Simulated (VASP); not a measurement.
Wanted: the native input for a VASP 6.6.1 run.

```yaml
Task: single point
Functional: r2SCAN
Potentials_or_basis: VASP PAW PBE potentials, release 64 (Be, Sn_d, Sb)
Cutoff: 520 eV
k_mesh: 12 × 12 × 4
Occupations: fermi-dirac, width 0.02 eV
Spin: no spin polarisation
Dipole_correction: no
Further_INCAR_settings: ALGO = Normal; EDIFF = 1e-06; NBANDS = 21
```

The system is BeSnSb2.

```
Be Sn Sb
1.0
     4.18344    0.00000    0.00000
    -2.09172    3.62296    0.00000
     0.00000    0.00000    7.00757
Be Sn Sb
1 1 2
Direct
  0.33333 0.66667 0.97538
  0.66667 0.33333 0.52595
  0.33333 0.66667 0.33085
  0.66667 0.33333 0.91782
```

This cell differs from its parent crystal: strain -2.2%.

These files were run (other wordings do the same):

POSCAR

```
BeSnSb2
1.0
    4.1834376938      0.0000000000      0.0000000000
   -2.0917188469      3.6229633180      0.0000000000
    0.0000000000      0.0000000000      7.0075712601
Be Sn Sb
1 1 2
Direct
    0.3333333333      0.6666666667     -0.0246232327
    0.6666666667      0.3333333333      0.5259511170
    0.3333333333      0.6666666667      0.3308488409
    0.6666666667      0.3333333333      0.9178232748
```

INCAR.step1

```
ALGO = Normal
EDIFF = 1E-4
ENCUT = 520
GGA = PE
ISMEAR = -1
LASPH = T
LCHARG = F
LREAL = F
LWAVE = T
NBANDS = 21
NELM = 100
PREC = Accurate
SIGMA = 0.02
```

INCAR.step2

```
ALGO = Normal
EDIFF = 1E-6
ENCUT = 520
ISIF = 2
ISMEAR = -1
ISTART = 1
LASPH = T
LCHARG = F
LMIXTAU = T
LREAL = F
LWAVE = F
METAGGA = R2SCAN
NBANDS = 21
NELM = 100
PREC = Accurate
SIGMA = 0.02
```

KPOINTS

```
k-points
0
Gamma
  12 12 4
```

Potentials or basis: VASP PAW PBE potentials, release 64 (Be, Sn_d, Sb).

The run is started by

```bash
$ cat potpaw_PBE.64/Be/POTCAR potpaw_PBE.64/Sn_d/POTCAR potpaw_PBE.64/Sb/POTCAR > POTCAR
$ cp INCAR.step1 INCAR
$ mpirun -np 1 vasp_std > vasp.out
$ cp INCAR.step2 INCAR
$ mpirun -np 1 vasp_std > vasp.out
```

It gave:

```
Pressure      : 3.8 GPa
Largest force : 0.031 eV/Å
```

Caveat: the cell differs from its parent crystal (strain -2.2%); the PAW data sets were made with another functional, which shifts forces and pressure a little.

Run time: 2.9 min on 1 thread of Intel(R) Xeon(R) 6975P-C (Granite Rapids), with other jobs on the host, peak memory 0.35 GiB.
